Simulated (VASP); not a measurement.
# TiRu3O8 (Immm) in VASP: relaxation of cell and atoms with PBE

Aim: the relaxation of cell and atoms of TiRu3O8 with PBE.

All numbers are computed with VASP 6.6.1; they aren't measurements. Logs are shortened: lines on timing, memory, paths and dates and some standing lists are left out, and cuts for length are marked.

**1. The cell of the first run**

Symmetry: Immm, No. 71, orthorhombic system. Conventional cell: a = 5.881 Å, b = 6.612 Å, c = 6.618 Å, α = 90.00°, β = 90.00°, γ = 90.00°. Within 2.6 Å of Ti (site symmetry mmm) lie 6 O at 1.94 to 2.08 Å. Within 2.6 Å of Ru (site symmetry 2mm) lie 6 O at 1.98 Å. Ru (site symmetry mmm) has 6 O at 1.90 to 2.02 Å within 2.5 Å. O (site symmetry m) has 1 Ti at 1.94 Å and 2 Ru at 1.98 to 2.02 Å and 10 O at 2.65 to 2.84 Å within 2.9 Å. O (site symmetry mm2) has 3 Ru at 1.90 to 1.98 Å within 2.5 Å. O (site symmetry mm2) has 2 Ru at 1.98 Å and 1 Ti at 2.08 Å and 1 O at 2.46 Å within 2.6 Å.

**2. Relaxation of cell and atoms, PBE**

Input file INCAR:

```
  PREC = Accurate
  ENCUT = 600
  EDIFF = 1E-7
  ISMEAR = -1
  SIGMA = 0.15
  LREAL = F
  LASPH = T
  NELM = 120
  ALGO = Normal
  ISIF = 3
  LWAVE = F
  LCHARG = F
  GGA = PE
  IBRION = 2
  NSW = 80
  EDIFFG = -0.001
  GGA_COMPAT = F
  NELMIN = 4
  KPAR = 4
```

Input file KPOINTS:

```
regular mesh
0
Gamma
  8 8 8
```

Input file POSCAR:

```
TiRu3O8
1.0
   -2.9406352406      3.3059356599      3.3089801854
    2.9406352406     -3.3059356599      3.3089801854
    2.9406352406      3.3059356599     -3.3089801854
Ti Ru O
1 3 8
Direct
    0.5000000000      0.5000000000      0.0000000000
    0.0000000000      0.7367713138      0.7367713138
    0.0000000000      0.2632286862      0.2632286862
    0.5000000000      0.0000000000      0.5000000000
    0.7004710534      0.7401899011      0.4406609545
    0.7004710534      0.2598100989      0.9602811524
    0.2132369222      0.7132369222      0.5000000000
    0.1857035306      0.1857035306      0.0000000000
    0.2995289466      0.7401899011      0.0397188476
    0.2995289466      0.2598100989      0.5593390455
    0.7867630778      0.2867630778      0.5000000000
    0.8142964694      0.8142964694      0.0000000000
```

Potentials or basis: VASP PAW PBE potentials, release 64 (Ti_sv, Ru_pv, O).

On the command line:

```bash
$ cat potpaw_PBE.64/Ti_sv/POTCAR potpaw_PBE.64/Ru_pv/POTCAR potpaw_PBE.64/O/POTCAR > POTCAR
$ mpirun -np 4 vasp_std > vasp.out
```

OUTCAR:

```text
PREC = Accurate
   ENCUT = 600
   EDIFF = 1E-7
   ISMEAR = -1
   LREAL = F
   LASPH = T
   NELM = 120
   ISIF = 3
   GGA = PE
   IBRION = 2
   NSW = 80
   EDIFFG = -0.001
   NELMIN = 4

 ion  position               nearest neighbor table
   1  0.500  0.500  0.000-   5 1.94  10 1.94   9 1.94   6 1.94   8 2.08  12 2.08   4 2.94   4 2.94

   2  0.000  0.737  0.737-   8 1.98  12 1.98   9 1.98   5 1.98  11 1.98   7 1.98   3 2.79   3 3.10

   3  0.000  0.263  0.263-   8 1.98  12 1.98   6 1.98  10 1.98  11 1.98   7 1.98   2 2.79   2 3.10

   4  0.500  0.000  0.500-   7 1.90  11 1.90  10 2.02   5 2.02   6 2.02   9 2.02   1 2.94   1 2.94

   5  0.700  0.740  0.441-   1 1.94   2 1.98   4 2.02
   6  0.700  0.260  0.960-   1 1.94   3 1.98   4 2.02
   7  0.213  0.713  0.500-   4 1.90   3 1.98   2 1.98
   8  0.186  0.186  0.000-   2 1.98   3 1.98   1 2.08
   9  0.300  0.740  0.040-   1 1.94   2 1.98   4 2.02
  10  0.300  0.260  0.559-   1 1.94   3 1.98   4 2.02
  11  0.787  0.287  0.500-   4 1.90   3 1.98   2 1.98
  12  0.814  0.814  0.000-   2 1.98   3 1.98   1 2.08

  LATTYP: Found a body centered orthorhombic cell.
 ALAT       =     5.8812704812
 B/A-ratio  =     1.1242250022
 C/A-ratio  =     1.1252603314

  Lattice vectors:

 A1 = (  -2.9406352406,   3.3059356599,   3.3089801854)
 A2 = (   2.9406352406,  -3.3059356599,   3.3089801854)
 A3 = (   2.9406352406,   3.3059356599,  -3.3089801854)

Analysis of symmetry for initial positions (statically):
=====================================================================
 Subroutine PRICEL returns:
 Original cell was already a primitive cell.

 Routine SETGRP: Setting up the symmetry group for a
 body centered orthorhombic supercell.

 Subroutine GETGRP returns: Found  8 space group operations
 (whereof  8 operations were pure point group operations)
 out of a pool of  8 trial point group operations.

The static configuration has the point symmetry D_2h.

Analysis of symmetry for dynamics (positions and initial velocities):
=====================================================================
 Subroutine PRICEL returns:
 Original cell was already a primitive cell.

 Routine SETGRP: Setting up the symmetry group for a
 body centered orthorhombic supercell.

 Subroutine GETGRP returns: Found  8 space group operations
 (whereof  8 operations were pure point group operations)
 out of a pool of  8 trial point group operations.

The dynamic configuration has the point symmetry D_2h.

 Subroutine INISYM returns: Found  8 space group operations
 (whereof  8 operations are pure point group operations),
 and found     1 'primitive' translations

----------------------------------------------------------------------------------------

                                     Primitive cell

  volume of cell :     128.6737

  direct lattice vectors                    reciprocal lattice vectors
    -2.940635241  3.305935660  3.308980185     0.000000000  0.151243113  0.151103957
     2.940635241 -3.305935660  3.308980185     0.170031289  0.000000000  0.151103957
     2.940635241  3.305935660 -3.308980185     0.170031289  0.151243113  0.000000000

  length of vectors
     5.525024531  5.525024531  5.525024531     0.213791686  0.227470976  0.227563438

  position of ions in fractional coordinates (direct lattice)
     0.500000000  0.500000000  0.000000000
     0.000000000  0.736771314  0.736771314
     0.000000000  0.263228686  0.263228686
     0.500000000  0.000000000  0.500000000
     0.700471053  0.740189901  0.440660954
     0.700471053  0.259810099  0.960281152
     0.213236922  0.713236922  0.500000000
     0.185703531  0.185703531  0.000000000
     0.299528947  0.740189901  0.039718848
     0.299528947  0.259810099  0.559339046
     0.786763078  0.286763078  0.500000000
     0.814296469  0.814296469  0.000000000

  ion indices of the primitive-cell ions
   primitive index   ion index
                 1           1
                 2           2
                 3           3
                 4           4
                 5           5
                 6           6
                 7           7
                 8           8
                 9           9
                10          10
                11          11
                12          12

----------------------------------------------------------------------------------------

 KPOINTS: regular mesh

Automatic generation of k-mesh.
 Grid dimensions read from file:
 generate k-points for:    8    8    8

 Generating k-lattice:

  Cartesian coordinates                     Fractional coordinates (reciprocal lattice)
     0.000000000  0.018905389  0.018887995     0.125000000  0.000000000  0.000000000
     0.021253911  0.000000000  0.018887995    -0.000000000  0.125000000  0.000000000
     0.021253911  0.018905389  0.000000000    -0.000000000  0.000000000  0.125000000

  Length of vectors
     0.026723961  0.028433872  0.028445430

  Shift w.r.t. Gamma in fractional coordinates (k-lattice)
     0.000000000  0.000000000  0.000000000

 Subroutine IBZKPT returns following result:
 ===========================================

 Found     95 irreducible k-points:

 Following reciprocal coordinates:
            Coordinates               Weight
  0.000000  0.000000  0.000000      1.000000
  0.125000  0.000000  0.000000      4.000000
  0.250000  0.000000  0.000000      4.000000
  0.375000  0.000000  0.000000      4.000000
  0.500000  0.000000  0.000000      2.000000
  0.000000  0.125000  0.000000      4.000000
[... 16 lines left out ...]
  0.125000  0.375000  0.000000      8.000000
  0.250000  0.375000  0.000000      8.000000
 [... further k-points ...]
   k-points           NKPTS =     95   k-points in BZ     NKDIM =     95   number of bands    NBANDS=     61
   number of dos      NEDOS =    301   number of ions     NIONS =     12
   total plane-waves  NPLWV = 110592
   dimension x,y,z NGX =    48 NGY =   48 NGZ =   48
   dimension x,y,z NGXF=    96 NGYF=   96 NGZF=   96
   ions per type =               1   3   8
   NGX,Y,Z   is equivalent  to a cutoff of  14.44, 14.44, 14.44 a.u.
   NGXF,Y,Z  is equivalent  to a cutoff of  28.89, 28.89, 28.89 a.u.
 SYSTEM =  unknown system
   PREC   = accura    normal or accurate (medium, high low for compatibility)
   ISTART =      0    job   : 0-new  1-cont  2-samecut
   ICHARG =      2    charge: 1-file 2-atom 10-const
   ISPIN  =      1    spin polarized calculation?
   LNONCOLLINEAR =      F non collinear calculations
   LSORBIT =      F    spin-orbit coupling
   LASPH  =      T    aspherical Exc in radial PAW
   ENCUT  =  600.0 eV  44.10 Ry    6.64 a.u.  11.03 11.03 11.03*2*pi/ulx,y,z
   NELM   =    120;   NELMIN=  4; NELMDL= -5     # of ELM steps
   EDIFF  = 0.1E-06   stopping-criterion for ELM
   LREAL  =      F    real-space projection
   EDIFFG = -.1E-02   stopping-criterion for IOM
   NSW    =     80    number of steps for IOM
   IBRION =      2    ionic relax: 0-MD 1-quasi-New 2-CG
   NFREE  =      1    steps in history (QN), initial steepest desc. (CG)
   ISIF   =      3    stress and relaxation
   ISYM   =      2    0-nonsym 1-usesym 2-fastsym
   POTIM  = 0.5000    time-step for ionic-motion
   TEBEG  =    0.0;   TEEND  =   0.0 temperature during run
   PSTRESS=    0.0 pullay stress
   NELECT =     102.0000    total number of electrons
   NUPDOWN=      -1.0000    fix difference up-down
   EMIN   =  10.00;   EMAX   =-10.00  energy-range for DOS
   EFERMI =   0.00;   METHOD = LEGACY
   ISMEAR =    -1;   SIGMA  =   0.15  broadening in eV -4-tet -1-fermi 0-gaus
   EFERMI_NEDOS =   21; number of points for ismear=-14 and -15
   IALGO  =     38    algorithm
   IMIX   =      4    mixing-type and parameters
     AMIX     =   0.40;   BMIX     =  1.00
     AMIX_MAG =   1.60;   BMIX_MAG =  1.00
  volume/ion in A,a.u.               =      10.72        72.36
  Fermi-wavevector in a.u.,A,eV,Ry     =   1.515113  2.863148 31.233085  2.295567
  Thomas-Fermi vector in A             =   2.624680
   LORBIT       =      0    0 simple, 1 ext, 2 COOP (PROOUT), +10 PAW based schemes
   GGA     = PE    functional components
   LHFCALC =     F    Hartree Fock is set to
   AEXX    =    0.0000 exact exchange contribution
   IVDW    =     0    specifies the selected vdW correction
   LEPSILON=     F    determine dielectric tensor
   LRPA    =     F    only Hartree local field effects (RPA)
 conjugate gradient relaxation of ions
 non-spin polarized calculation
  energy-cutoff  :      600.00
  volume of cell :      128.67
 maximum number of plane-waves:      4328
 NGX is ok and might be reduce to    48
   NGX = 23   NGY = 23   NGZ = 23

--------------------------------------- Ionic step        1  -------------------------------------------

 number of electron     101.9999991 magnetization

 Free energy of the ion-electron system (eV)
  ---------------------------------------------------
  ext. energy  EPLUGINS =         0.00000000
  ---------------------------------------------------
  free energy    TOTEN  =       -93.44451852 eV

  energy without entropy =      -92.89844091  energy(sigma->0) =      -93.17147972

------------------------ aborting loop because EDIFF is reached ----------------------------------------

  FORCE on cell =-STRESS in cart. coord.  units (eV):
  Direction    XX          YY          ZZ          XY          YZ          ZX
  --------------------------------------------------------------------------------------
  -------------------------------------------------------------------------------------
  Total        0.6881589      0.2080021      0.6977399     -0.0000000      0.0000000      0.0000000
  in kB        8.5685950      2.5899336      8.6878929     -0.0000000      0.0000000      0.0000000
  external PRESSURE =       6.6154738 kB  Pullay stress =       0.0000000 kB
[... 119 lines left out ...]
  FREE ENERGIE OF THE ION-ELECTRON SYSTEM (eV)
  ---------------------------------------------------
  free  energy   TOTEN  =       -93.4509995722 eV

  energy  without entropy=      -92.8869751054  energy(sigma->0) =      -93.16898734

[... ionic steps 4 to 17 ...]

--------------------------------------- Ionic step       18  -------------------------------------------

 number of electron     101.9999984 magnetization

------------------------ aborting loop because EDIFF is reached ----------------------------------------
[... 87 lines left out ...]
--------------------------------------- Ionic step       20  -------------------------------------------

 number of electron     101.9999984 magnetization

 Free energy of the ion-electron system (eV)
  ---------------------------------------------------
  ext. energy  EPLUGINS =         0.00000000
  ---------------------------------------------------
  free energy    TOTEN  =       -93.45782553 eV

  energy without entropy =      -92.87803888  energy(sigma->0) =      -93.16793221

 E-fermi :   6.3593     XC(G=0): -11.7067

 val. band max:        6.3549513385   @ k =  -0.0000   0.3750   0.0000
 cond. band min:       6.3617243012   @ k =   0.5000   0.5000   0.0000
 fundamental gap:      0.0067729627
 Fermi energy:         6.3593347115

 k-point     1 :       0.0000    0.0000    0.0000
  band No.  band energies     occupation
      1     -51.3990      2.00000
      2     -37.6469      2.00000
      3     -37.5753      2.00000
      4     -37.4769      2.00000
      5     -37.4549      2.00000
      6     -37.4444      2.00000
[... 1525 lines left out ...]
     60       9.2136      0.00000
     61       9.6900      0.00000

 [... further k-points ...]

------------------------ aborting loop because EDIFF is reached ----------------------------------------

  FORCE on cell =-STRESS in cart. coord.  units (eV):
  Direction    XX          YY          ZZ          XY          YZ          ZX
  --------------------------------------------------------------------------------------
  -------------------------------------------------------------------------------------
  Total       -0.0038745     -0.0023778     -0.0027897      0.0000000      0.0000000      0.0000000
  in kB       -0.0481620     -0.0295569     -0.0346780      0.0000000      0.0000000      0.0000000
  external PRESSURE =      -0.0374656 kB  Pullay stress =       0.0000000 kB
[... 27 lines left out ...]
  FREE ENERGIE OF THE ION-ELECTRON SYSTEM (eV)
  ---------------------------------------------------
  free  energy   TOTEN  =       -93.4578255340 eV

  energy  without entropy=      -92.8780388786  energy(sigma->0) =      -93.16793221

 reached required accuracy - stopping structural energy minimisation
```

Wall time 50 min (4 MPI ranks of Intel Xeon Platinum 8559C (Emerald Rapids), shared host); peak memory 0.87 GiB.

Results:

| Quantity | Value |
| --- | --- |
| Free energy | -93.4578 eV |
| Relaxed volume | 10.74 Å³/atom |
| Relaxed cell | a = 5.524 Å, b = 5.524 Å, c = 5.524 Å, α = 114.93°, β = 106.81°, γ = 106.81° |
| Space group after relaxing (to 0.1 Å) | Immm (No. 71) |
| Energy gained by relaxing | 1.1 meV/atom |
| Ionic steps | 20 |
| Pressure after relaxing | 0.0 GPa |
| Band gap on the k mesh | zero (bands 51 and 52 overlap by 0.50 eV) |

The path:
```
step  energy change (eV)  largest force (eV/Å)  pressure (GPa)  volume (Å³)
   1              0.0000                0.3080            0.66       128.67
   2             -0.0057                0.1311           -0.89       129.50
   3             -0.0065                0.1174           -0.50       129.29
   4             -0.0098                0.0554            0.07       128.93
   5             -0.0102                0.0648            0.35       128.75
   6             -0.0118                0.0757           -0.19       128.95
   7             -0.0118                0.0686           -0.14       128.93
   8             -0.0127                0.0546            0.06       128.84
   9             -0.0127                0.0603            0.08       128.83
  10             -0.0132                0.0224            0.02       128.88
  11             -0.0132                0.0229            0.02       128.88
  12             -0.0133                0.0055           -0.04       128.91
  13             -0.0133                0.0041           -0.05       128.92
  14             -0.0133                0.0029            0.08       128.85
  15             -0.0133                0.0015            0.00       128.89
  16             -0.0133                0.0016            0.01       128.89
  17             -0.0133                0.0028           -0.02       128.90
  18             -0.0133                0.0015            0.00       128.89
  19             -0.0133                0.0020            0.00       128.89
  20             -0.0133                0.0006            0.00       128.89
```

Final structure:
```cif
data_structure
_symmetry_space_group_name_H-M 'P 1'
_symmetry_Int_Tables_number 1
_cell_length_a 5.5243
_cell_length_b 5.5243
_cell_length_c 5.5243
_cell_angle_alpha 114.928
_cell_angle_beta 106.815
_cell_angle_gamma 106.812
_cell_volume 128.89
loop_
_atom_site_label
_atom_site_type_symbol
_atom_site_fract_x
_atom_site_fract_y
_atom_site_fract_z
_atom_site_occupancy
Ti1 Ti 0.50000 0.50000 0.00000 1
Ru1 Ru 0.00000 0.74080 0.74080 1
Ru2 Ru 0.00000 0.25920 0.25920 1
Ru3 Ru 0.50000 0.00000 0.50000 1
O1 O 0.70018 0.74181 0.44198 1
O2 O 0.70018 0.25819 0.95837 1
O3 O 0.20989 0.70989 0.50000 1
O4 O 0.18852 0.18852 0.00000 1
O5 O 0.29982 0.74181 0.04163 1
O6 O 0.29982 0.25819 0.55802 1
O7 O 0.79011 0.29011 0.50000 1
O8 O 0.81148 0.81148 0.00000 1
```

Levels at points of the mesh, in eV from the Fermi level:
| k point | band 49 | band 50 | band 51 | band 52 | band 53 | band 54 |
| --- | --- | --- | --- | --- | --- | --- |
| (0.00, 0.00, 0.00) | -1.08 | -0.77 | -0.55 | -0.24 | -0.03 | 0.49 |
| (0.50, 0.00, 0.00) | -0.56 | -0.38 | -0.25 | 0.35 | 0.44 | 0.86 |
| (0.00, 0.50, 0.00) | -0.58 | -0.48 | 0.16 | 0.35 | 0.67 | 0.71 |
| (0.50, 0.50, 0.00) | -0.41 | -0.37 | 0.00 | 0.21 | 0.22 | 0.75 |
| (0.50, 0.50, 0.50) | -0.46 | -0.25 | -0.19 | 0.21 | 0.63 | 0.85 |

Caveat: semilocal functionals often make such compounds metallic where correlation or magnetic order opens a gap, which also shifts bond lengths.
